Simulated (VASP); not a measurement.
**Mg3Zr: single point with LDA**

Crystal: Mg3Zr.

```xyz
4
Lattice="-0.0041 3.4635 3.4701 3.4751 -0.0093 3.4753 3.4740 3.4676 -0.0082" Properties=species:S:1:pos:R:3 pbc="T T T"
Mg   -0.0067   -0.0059    0.0223
Mg    1.7148    1.7217    1.7614
Mg    5.2173    5.1996    5.2391
Zr    3.4720    3.4418    3.5161
```

* Program: VASP 6.6.1
* Task: single point
* Functional: LDA
* Potentials or basis: VASP PAW LDA potentials, release 64 (Mg, Zr_sv)
* Cutoff: 520 eV
* k mesh: 5 × 5 × 5
* Occupations: gaussian, width 0.05 eV
* Spin: no spin polarisation
* Dipole correction: no
* Further INCAR settings: ALGO = Normal; EDIFF = 1e-06; NBANDS = 17

The pressure is -1.6 GPa and the largest force is 0.156 eV/Å. The band gap on the k mesh is zero (bands 9 and 10 overlap by 0.53 eV).

Forces on the atoms (eV/Å):
```
Mg   0.004  0.014  0.038
Mg   0.080 -0.025  0.050
Mg  -0.049 -0.102  0.012
Zr  -0.036  0.113 -0.101
```

Stress tensor (GPa, compression positive):
```
-1.62  0.05 -0.01
 0.05 -1.57  0.10
-0.01  0.10 -1.62
```

Levels at points of the mesh, in eV from the Fermi level:
| k point | band 5 | band 6 | band 7 | band 8 | band 9 | band 10 | band 11 | band 12 | band 13 | band 14 |
| --- | --- | --- | --- | --- | --- | --- | --- | --- | --- | --- |
| (0.00, 0.00, 0.00) | -6.83 | -1.14 | -1.13 | -1.11 | 0.11 | 0.12 | 2.16 | 2.18 | 2.18 | 3.41 |

It took 100 s on 1 thread of Intel Xeon 8259CL, on a shared host, peak memory 0.25 GiB.
